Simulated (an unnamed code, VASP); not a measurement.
# Cu12CO: VASP beside the unnamed code

INCAR

```
PREC = Accurate
ENCUT = 520
EDIFF = 1E-6
ISMEAR = 0
SIGMA = 0.1
LREAL = F
LASPH = T
NELM = 100
ALGO = Normal
ISIF = 2
LWAVE = F
LCHARG = F
LDIPOL = T
IDIPOL = 3
DIPOL = 0.5 0.5 0.300
GGA = PE
IVDW = 12
NBANDS = 84
```

File KPOINTS:

```
regular mesh
0
Gamma
  6 6 1
```

The input POSCAR:

```
Cu12CO
1.0
    5.0393684026      0.0000000000      0.0000000000
   -2.5196842013      4.3642210557      0.0000000000
    0.0000000000      0.0000000000     22.8721942842
Cu O C
12 1 1
Direct
    0.3333333333      0.1666666667      0.1748848383
    0.3333333333      0.6666666667      0.1748848383
    0.8333333333      0.1666666667      0.1748848383
    0.8333333333      0.6666666667      0.1748848383
    0.1666666667      0.3333333333      0.2649977782
    0.1666666667      0.8333333333      0.2649977782
    0.6666666667      0.3333333333      0.2649977782
    0.6666666667      0.8333333333      0.2649977782
    0.0000000000      0.0000000000      0.3551121586
    0.0000000000      0.5000000000      0.3551121586
    0.5000000000      0.0000000000      0.3551121586
    0.5000000000      0.5000000000      0.3551121586
    0.0000000000      0.0000000000      0.4862757874
    0.0000000000      0.0000000000      0.5365551784
```

Input for the unnamed code:

```yaml
crystal:
  lattice:
    - [5.0393684011, 0.0, 0.0]
    - [-2.5196842005, 4.3642210544, 0.0]
    - [0.0, 0.0, 22.8721943999]
  atoms:
    - { symbol: Cu, position: [0.3333333333, 0.1666666667, 0.1748848375] }
    - { symbol: Cu, position: [0.3333333333, 0.6666666667, 0.1748848375] }
    - { symbol: Cu, position: [0.8333333333, 0.1666666667, 0.1748848375] }
    - { symbol: Cu, position: [0.8333333333, 0.6666666667, 0.1748848375] }
    - { symbol: Cu, position: [0.1666666667, 0.3333333333, 0.2649977796] }
    - { symbol: Cu, position: [0.1666666667, 0.8333333333, 0.2649977796] }
    - { symbol: Cu, position: [0.6666666667, 0.3333333333, 0.2649977796] }
    - { symbol: Cu, position: [0.6666666667, 0.8333333333, 0.2649977796] }
    - { symbol: Cu, position: [0.0, 0.0, 0.3551121619] }
    - { symbol: Cu, position: [0.0, 0.5, 0.3551121619] }
    - { symbol: Cu, position: [0.5, 0.0, 0.3551121619] }
    - { symbol: Cu, position: [0.5, 0.5, 0.3551121619] }
    - { symbol: O, position: [0.0, 0.0, 0.48627579] }
    - { symbol: C, position: [0.0, 0.0, 0.5365551807] }
basis:
  ecutwfc: 420
kpoints:
  mp_grid: { grid: [6, 6, 1] }
hamiltonian:
  xc: pbe
  dispersion: d3bj
scf:
  occupations: { method: gaussian, width: 0.1 }
output:
  forces: true
  eigenvalues: true
efield:
  axis: 3
  dipole_correction: true
  ramp_width: 0.04
```

Alike in both runs: task single point; functional PBE; dispersion D3(BJ); k mesh 6 × 6 × 1; occupations gaussian, width 0.1 eV; no spin polarisation.

```csv
,VASP,unnamed code
version,VASP 6.6.1,unnamed code
potentials or method,"VASP PAW PBE potentials, release 64 (Cu, O, C)","scalar-relativistic, plane waves, PAW"
plane-wave cutoff (eV),520,420
valence electrons in the cell,142,238
```

|  | VASP | unnamed code | unnamed code less VASP |
| --- | --- | --- | --- |
| gap on the k mesh at the Fermi level (eV) | none | none | - |
| rms of the force components (eV/Å) | 0.159 | 0.342 | +0.1838 |

Atom by atom the forces differ by 0.185 eV/Å (rms over components). A gap of «none» marks a metal or a gap that the smearing closes. One of these differences is far larger than is usual between the two programs; its cause wasn't traced. VASP's potentials hold 142 valence electrons a cell and the unnamed code's 238, so a difference there can come from the potentials and not from the codes.

Noted on VASP's run: the standard files for N, O and F lose accuracy on very short bonds.

Run times:

|  | VASP | unnamed code |
| --- | --- | --- |
| wall time | not given | 15 s |
| run on | 1 core | 4 threads |
| processor | Intel Xeon 6975P-C (Granite Rapids) | Arm Neoverse V2 |
| launch command | `mpirun -np 1 vasp_std > vasp.out` | `dft run input.yaml --threads 4 --pin off --max-ram 12288MiB --backend cpu --events-out ev --progress --plain --runs-dir out` |

Each run was timed once on a host shared with other jobs, which can slow it. A run may also have computed things that aren't shown. The unnamed code was a development build. These times show the scale of the cost.
